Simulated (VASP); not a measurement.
# Te (Pm-3m) in VASP: further runs

Runs on Te. Level: PBE. Tasks: relaxation of cell and atoms.

Program: VASP 6.6.1. These are calculated values, not measurements. Logs are shortened: lines on timing, memory, paths and dates and some standing lists are left out, and cuts for length are marked.

**1. The cell of the first run**

The structure is cubic, space group Pm-3m (No. 221). Conventional cell: a = 2.727 Å, b = 2.727 Å, c = 2.727 Å, α = 90.00°, β = 90.00°, γ = 90.00°. Within 3.6 Å of Te (site symmetry m-3m) lie 6 Te at 2.73 Å.

This isn't the form of Te at room conditions, which is trigonal, of chains.

**2. Relaxation of cell and atoms, PBE, target pressure 50 GPa, at which the enthalpy is minimised**

INCAR

```
SYSTEM = Te
ALGO = Normal ; EDIFF = 1E-7
EDIFFG = -0.005 ; ENCUT = 600
GGA = PE ; IBRION = 2
ISIF = 3 ; ISMEAR = -1
LASPH = .True. ; LCHARG = .False.
LREAL = .False. ; LWAVE = .False.
NELM = 100 ; NSW = 60
PREC = Accurate ; PSTRESS = 500.0
SIGMA = 0.1
```

KPOINTS

```
k-points
0
Gamma
  14 14 14
  0 0 0
```

POSCAR

```
Te
1.0
    2.7266400073      0.0000000000      0.0000000000
    0.0000000000      2.7266400073      0.0000000000
    0.0000000000      0.0000000000      2.7266400073
Te
1
Direct
    0.0000000000      0.0000000000      0.0000000000
```

Potentials or basis: VASP PAW PBE potentials, release 64 (Te).

Started as:

```
$ cat potpaw_PBE.64/Te/POTCAR > POTCAR
$ mpirun -np 1 vasp_std > vasp.out
```

OUTCAR:

```text
SYSTEM = Te
   EDIFF = 1E-7
   EDIFFG = -0.005
   ENCUT = 600
   GGA = PE
   IBRION = 2
   ISIF = 3
   ISMEAR = -1
   LASPH = .True.
   LREAL = .False.
   NELM = 100
   NSW = 60
   PREC = Accurate
   PSTRESS = 500.0

 ion  position               nearest neighbor table
   1  0.000  0.000  0.000-

  LATTYP: Found a simple cubic cell.
 ALAT       =     2.7266400073

  Lattice vectors:

 A1 = (   2.7266400073,   0.0000000000,   0.0000000000)
 A2 = (   0.0000000000,   2.7266400073,   0.0000000000)
 A3 = (   0.0000000000,   0.0000000000,   2.7266400073)

Analysis of symmetry for initial positions (statically):
=====================================================================
 Subroutine PRICEL returns:
 Original cell was already a primitive cell.

 Routine SETGRP: Setting up the symmetry group for a
 simple cubic supercell.

 Subroutine GETGRP returns: Found 48 space group operations
 (whereof 48 operations were pure point group operations)
 out of a pool of 48 trial point group operations.

The static configuration has the point symmetry O_h .

Analysis of symmetry for dynamics (positions and initial velocities):
=====================================================================
 Subroutine PRICEL returns:
 Original cell was already a primitive cell.

 Routine SETGRP: Setting up the symmetry group for a
 simple cubic supercell.

 Subroutine GETGRP returns: Found 48 space group operations
 (whereof 48 operations were pure point group operations)
 out of a pool of 48 trial point group operations.

The dynamic configuration has the point symmetry O_h .

 Subroutine INISYM returns: Found 48 space group operations
 (whereof 48 operations are pure point group operations),
 and found     1 'primitive' translations

----------------------------------------------------------------------------------------

                                     Primitive cell

  volume of cell :      20.2714

  direct lattice vectors                    reciprocal lattice vectors
     2.726640007  0.000000000  0.000000000     0.366751752  0.000000000  0.000000000
     0.000000000  2.726640007  0.000000000     0.000000000  0.366751752  0.000000000
     0.000000000  0.000000000  2.726640007     0.000000000  0.000000000  0.366751752

  length of vectors
     2.726640007  2.726640007  2.726640007     0.366751752  0.366751752  0.366751752

  position of ions in fractional coordinates (direct lattice)
     0.000000000  0.000000000  0.000000000

  ion indices of the primitive-cell ions
   primitive index   ion index
                 1           1

----------------------------------------------------------------------------------------

 KPOINTS: k-points

Automatic generation of k-mesh.
 Grid dimensions read from file:
 generate k-points for:   14   14   14

 Generating k-lattice:

  Cartesian coordinates                     Fractional coordinates (reciprocal lattice)
     0.026196554  0.000000000  0.000000000     0.071428571  0.000000000  0.000000000
     0.000000000  0.026196554  0.000000000     0.000000000  0.071428571  0.000000000
     0.000000000  0.000000000  0.026196554     0.000000000  0.000000000  0.071428571

  Length of vectors
     0.026196554  0.026196554  0.026196554

  Shift w.r.t. Gamma in fractional coordinates (k-lattice)
     0.000000000  0.000000000  0.000000000

 Subroutine IBZKPT returns following result:
 ===========================================

 Found    120 irreducible k-points:

 Following reciprocal coordinates:
            Coordinates               Weight
  0.000000  0.000000  0.000000      1.000000
  0.071429  0.000000  0.000000      6.000000
  0.142857  0.000000  0.000000      6.000000
  0.214286  0.000000  0.000000      6.000000
  0.285714  0.000000  0.000000      6.000000
  0.357143  0.000000  0.000000      6.000000
[... 16 lines left out ...]
  0.285714  0.214286  0.000000     24.000000
  0.357143  0.214286  0.000000     24.000000
 [... further k-points ...]
   k-points           NKPTS =    120   k-points in BZ     NKDIM =    120   number of bands    NBANDS=      7
   number of dos      NEDOS =    301   number of ions     NIONS =      1
   total plane-waves  NPLWV =  13824
   dimension x,y,z NGX =    24 NGY =   24 NGZ =   24
   dimension x,y,z NGXF=    48 NGYF=   48 NGZF=   48
   ions per type =               1
   NGX,Y,Z   is equivalent  to a cutoff of  14.63, 14.63, 14.63 a.u.
   NGXF,Y,Z  is equivalent  to a cutoff of  29.27, 29.27, 29.27 a.u.
 SYSTEM =  Te
   PREC   = accura    normal or accurate (medium, high low for compatibility)
   ISTART =      0    job   : 0-new  1-cont  2-samecut
   ICHARG =      2    charge: 1-file 2-atom 10-const
   ISPIN  =      1    spin polarized calculation?
   LNONCOLLINEAR =      F non collinear calculations
   LSORBIT =      F    spin-orbit coupling
   LASPH  =      T    aspherical Exc in radial PAW
   ENCUT  =  600.0 eV  44.10 Ry    6.64 a.u.   5.45  5.45  5.45*2*pi/ulx,y,z
   NELM   =    100;   NELMIN=  2; NELMDL= -5     # of ELM steps
   EDIFF  = 0.1E-06   stopping-criterion for ELM
   LREAL  =      F    real-space projection
   EDIFFG = -.5E-02   stopping-criterion for IOM
   NSW    =     60    number of steps for IOM
   IBRION =      2    ionic relax: 0-MD 1-quasi-New 2-CG
   NFREE  =      1    steps in history (QN), initial steepest desc. (CG)
   ISIF   =      3    stress and relaxation
   ISYM   =      2    0-nonsym 1-usesym 2-fastsym
   POTIM  = 0.5000    time-step for ionic-motion
   TEBEG  =    0.0;   TEEND  =   0.0 temperature during run
   PSTRESS=  500.0 pullay stress
   NELECT =       6.0000    total number of electrons
   NUPDOWN=      -1.0000    fix difference up-down
   EMIN   =  10.00;   EMAX   =-10.00  energy-range for DOS
   EFERMI =   0.00;   METHOD = LEGACY
   ISMEAR =    -1;   SIGMA  =   0.10  broadening in eV -4-tet -1-fermi 0-gaus
   EFERMI_NEDOS =   21; number of points for ismear=-14 and -15
   IALGO  =     38    algorithm
   IMIX   =      4    mixing-type and parameters
     AMIX     =   0.40;   BMIX     =  1.00
     AMIX_MAG =   1.60;   BMIX_MAG =  1.00
  volume/ion in A,a.u.               =      20.27       136.80
  Fermi-wavevector in a.u.,A,eV,Ry     =   1.091015  2.061720 16.195206  1.190314
  Thomas-Fermi vector in A             =   2.227252
   LORBIT       =      0    0 simple, 1 ext, 2 COOP (PROOUT), +10 PAW based schemes
   GGA     = PE    functional components
   LHFCALC =     F    Hartree Fock is set to
   AEXX    =    0.0000 exact exchange contribution
   IVDW    =     0    specifies the selected vdW correction
   LEPSILON=     F    determine dielectric tensor
   LRPA    =     F    only Hartree local field effects (RPA)
 conjugate gradient relaxation of ions
 non-spin polarized calculation
  energy-cutoff  :      600.00
  volume of cell :       20.27
 maximum number of plane-waves:       695
 NGX is ok and might be reduce to    24

--------------------------------------- Ionic step        1  -------------------------------------------

 number of electron       6.0000000 magnetization

 Free energy of the ion-electron system (eV)
  ---------------------------------------------------
  ext. energy  EPLUGINS =         0.00000000
  ---------------------------------------------------
  free energy    TOTEN  =        -1.31245697 eV

  energy without entropy =       -1.30041941  energy(sigma->0) =       -1.30643819

------------------------ aborting loop because EDIFF is reached ----------------------------------------

  FORCE on cell =-STRESS in cart. coord.  units (eV):
  Direction    XX          YY          ZZ          XY          YZ          ZX
  --------------------------------------------------------------------------------------
  -------------------------------------------------------------------------------------
  Total        8.7753448      8.7753448      8.7753448     -0.0000000     -0.0000000     -0.0000000
  in kB      693.5716965    693.5716965    693.5716965     -0.0000000     -0.0000000     -0.0000000
  external PRESSURE =     193.5716965 kB  Pullay stress =     500.0000000 kB
[... 24 lines left out ...]
--------------------------------------- Ionic step        2  -------------------------------------------

 number of electron       6.0000001 magnetization

 E-fermi :   8.4977     XC(G=0):  -9.9136

 val. band max:        8.4850866592   @ k =   0.2143   0.2143   0.1429
 cond. band min:       8.5794768842   @ k =   0.5000   0.2857   0.2143
 fundamental gap:      0.0943902249
 Fermi energy:         8.4977175560

 k-point     1 :       0.0000    0.0000    0.0000
  band No.  band energies     occupation
      1      -6.3651      2.00000
      2       9.7853      0.00001
      3       9.7853      0.00001
      4       9.7853      0.00001
      5      14.2966      0.00000
      6      14.2966      0.00000
      7      15.5330      0.00000
[... 221 lines left out ...]
 k-point    24 :       0.3571    0.2143    0.0000
  band No.  band energies     occupation
      1      -4.1576      2.00000
      2       3.1941      2.00000
      3       6.9983      2.00000
      4      11.6953      0.00000
      5      14.6007      0.00000
      6      16.9687      0.00000
      7      20.8700      0.00000

 [... further k-points ...]
[... 5 lines left out ...]
  --------------------------------------------------------------------------------------
  -------------------------------------------------------------------------------------
  Total        1.8128008      1.8128008      1.8128008     -0.0000000     -0.0000000      0.0000000
  in kB      102.4880451    102.4880451    102.4880451     -0.0000000     -0.0000000      0.0000000
  external PRESSURE =    -397.5119549 kB  Pullay stress =     500.0000000 kB
[... 57 lines left out ...]
  energy  without entropy=       -1.9699252913  energy(sigma->0) =       -1.97644977

  enthalpy is  TOTEN    =         4.9192965545 eV   P V=        6.9022707963

[... ionic steps 4 to 14 ...]

--------------------------------------- Ionic step       15  -------------------------------------------

 number of electron       6.0000000 magnetization

------------------------ aborting loop because EDIFF is reached ----------------------------------------
[... 69 lines left out ...]
--------------------------------------- Ionic step       17  -------------------------------------------

 number of electron       6.0000000 magnetization

 Free energy of the ion-electron system (eV)
  ---------------------------------------------------
  ext. energy  EPLUGINS =         0.00000000
  ---------------------------------------------------
  free energy    TOTEN  =        -1.92737021 eV

  energy without entropy =       -1.91460350  energy(sigma->0) =       -1.92098685

 E-fermi :  12.8837     XC(G=0): -11.1068

 val. band max:       12.8834153607   @ k =   0.5000   0.4286   0.0714
 cond. band min:      12.9871107578   @ k =   0.3571   0.1429   0.1429
 fundamental gap:      0.1036953971
 Fermi energy:        12.8836555706

 k-point     1 :       0.0000    0.0000    0.0000
  band No.  band energies     occupation
      1      -4.8069      2.00000
      2      14.3049      0.00000
      3      14.3049      0.00000
      4      14.3049      0.00000
      5      18.2723      0.00000
      6      18.2723      0.00000
      7      21.0433      0.00000
[... 221 lines left out ...]
 k-point    24 :       0.3571    0.2143    0.0000
  band No.  band energies     occupation
      1      -1.7514      2.00000
      2       5.7275      2.00000
      3      10.8552      2.00000
      4      17.1844      0.00000
      5      18.4907      0.00000
      6      21.6277      0.00000
      7      25.6138      0.00000

 [... further k-points ...]
[... 5 lines left out ...]
  --------------------------------------------------------------------------------------
  -------------------------------------------------------------------------------------
  Total        6.8458498      6.8458498      6.8458498     -0.0000000      0.0000000     -0.0000000
  in kB      500.0144912    500.0144912    500.0144912     -0.0000000      0.0000000     -0.0000000
  external PRESSURE =       0.0144912 kB  Pullay stress =     500.0000000 kB
[... 20 lines left out ...]
  energy  without entropy=       -1.9146034977  energy(sigma->0) =       -1.92098685

  enthalpy is  TOTEN    =         4.9182811473 eV   P V=        6.8456513555

 reached required accuracy - stopping structural energy minimisation
```

Wall time 95 s (1 thread of Intel Xeon 6975P-C (Granite Rapids), shared host); peak memory 0.15 GiB.

Results:

| Item | Value |
| --- | --- |
| Free energy | -1.9274 eV |
| Relaxed volume | 21.94 Å³/atom |
| Relaxed cell | a = 2.799 Å, b = 2.799 Å, c = 2.799 Å, α = 90.00°, β = 90.00°, γ = 90.00° |
| Space group after relaxing (to 0.1 Å) | Pm-3m (No. 221) |
| Energy change on relaxing (the run minimises the enthalpy) | -614.9 meV/atom |
| Ionic steps | 17 |
| Pressure after relaxing | 50.0 GPa |
| Band gap on the k mesh | zero (bands 3 and 4 overlap by 8.93 eV) |

Step by step:
| step | energy change (eV) | largest force (eV/Å) | pressure (GPa) | volume (Å³) |
| --- | --- | --- | --- | --- |
| 1 | 0.0000 | 0.0000 | 69.36 | 20.27 |
| 2 | -1.6792 | 0.0000 | 10.25 | 28.34 |
| 3 | -0.6705 | 0.0000 | 48.24 | 22.12 |
| 4 | -0.6181 | 0.0000 | 49.90 | 21.95 |
| 5 | -0.6074 | 0.0000 | 50.24 | 21.91 |
| 6 | -0.6077 | 0.0000 | 50.23 | 21.91 |
| 7 | -0.6089 | 0.0000 | 50.19 | 21.92 |
| 8 | -0.6089 | 0.0000 | 50.19 | 21.92 |
| 9 | -0.6089 | 0.0000 | 50.19 | 21.92 |
| 10 | -0.6090 | 0.0000 | 50.19 | 21.92 |
| 11 | -0.6091 | 0.0000 | 50.19 | 21.92 |
| 12 | -0.6093 | 0.0000 | 50.18 | 21.92 |
| 13 | -0.6098 | 0.0000 | 50.17 | 21.92 |
| 14 | -0.6107 | 0.0000 | 50.13 | 21.92 |
| 15 | -0.6127 | 0.0000 | 50.07 | 21.93 |
| 16 | -0.6165 | 0.0000 | 49.95 | 21.94 |
| 17 | -0.6149 | 0.0000 | 50.00 | 21.94 |

Final structure:
```cif
data_structure
_symmetry_space_group_name_H-M 'P 1'
_symmetry_Int_Tables_number 1
_cell_length_a 2.7993
_cell_length_b 2.7993
_cell_length_c 2.7993
_cell_angle_alpha 90.000
_cell_angle_beta 90.000
_cell_angle_gamma 90.000
_cell_volume 21.94
loop_
_atom_site_label
_atom_site_type_symbol
_atom_site_fract_x
_atom_site_fract_y
_atom_site_fract_z
_atom_site_occupancy
Te1 Te 0.00000 0.00000 0.00000 1
```

Caveat: the cell is relaxed towards a set pressure, so the run minimises the enthalpy, not the energy; spin-orbit coupling is left out, which moves the levels of the heavy elements.

**3. Relaxation of cell and atoms, PBE, target pressure 50 GPa, at which the enthalpy is minimised**

This run uses another cell than the first one, of 21.91 Å³/atom.

INCAR

```
SYSTEM = Te
ALGO = Normal
EDIFF = 1E-6
EDIFFG = -0.005
ENCUT = 600
GGA = PE
IBRION = 2
ISIF = 3
ISMEAR = -1
LASPH = .True.
LCHARG = .False.
LREAL = .False.
LWAVE = .False.
NELM = 80
NSW = 32
PREC = Accurate
PSTRESS = 500.0
SIGMA = 0.1
```

KPOINTS is that of step 2.

POSCAR

```
Te
1.0
    2.7981532877      0.0000000000      0.0000000000
    0.0000000000      2.7981532877      0.0000000000
    0.0000000000      0.0000000000      2.7981532877
Te
1
Direct
    0.0000000000      0.0000000000      0.0000000000
```

Potentials or basis: VASP PAW PBE potentials, release 64 (Te).

Started as:

```
$ cat potpaw_PBE.64/Te/POTCAR > POTCAR
$ mpirun -np 1 vasp_std > vasp.out
```

Wall time 17 s (1 thread of Intel Xeon 6975P-C (Granite Rapids), shared host); peak memory 0.16 GiB.

It converged, with:

```yaml
Free_energy: -1.9272 eV
Relaxed_volume: 21.93 Å³/atom
Relaxed_cell: a = 2.799 Å, b = 2.799 Å, c = 2.799 Å, α = 90.00°, β = 90.00°, γ = 90.00°
Space_group_after_relaxing_to_0.1_Å: Pm-3m (No. 221)
Energy_change_on_relaxing_the_run_minimises_the_enthalpy: -8.3 meV/atom
Ionic_steps: 3
Pressure_after_relaxing: 50.0 GPa
Band_gap_on_the_k_mesh: zero (bands 3 and 4 overlap by 8.93 eV)
```

Step by step:
| step | energy change (eV) | largest force (eV/Å) | pressure (GPa) | volume (Å³) |
| --- | --- | --- | --- | --- |
| 1 | 0.0000 | 0.0000 | 50.27 | 21.91 |
| 2 | -0.0367 | 0.0000 | 49.11 | 22.03 |
| 3 | -0.0083 | 0.0000 | 50.01 | 21.93 |

Final structure:
```
Te
1.0
     2.79928    0.00000    0.00000
     0.00000    2.79928    0.00000
     0.00000    0.00000    2.79928
Te
1
Direct
  0.00000 0.00000 0.00000
```

Levels at points of the mesh, in eV from the Fermi level:
```csv
k point,band 1,band 2,band 3,band 4,band 5,band 6,band 7
"(0.00, 0.00, 0.00)",-17.69,1.42,1.42,1.42,5.39,5.39,8.16
"(0.50, 0.00, 0.00)",-14.43,-9.83,4.15,4.15,8.03,9.78,10.34
"(0.50, 0.50, 0.00)",-10.86,-7.24,-7.24,-0.46,7.10,12.60,12.60
"(0.50, 0.50, 0.50)",-6.66,-4.78,-4.78,-4.78,2.79,2.79,2.79
```

Caveat: the cell is relaxed towards a set pressure, so the run minimises the enthalpy, not the energy; spin-orbit coupling is left out, which moves the levels of the heavy elements.

The gap in the log of VASP goes by the Fermi energy; the results here count the filled bands.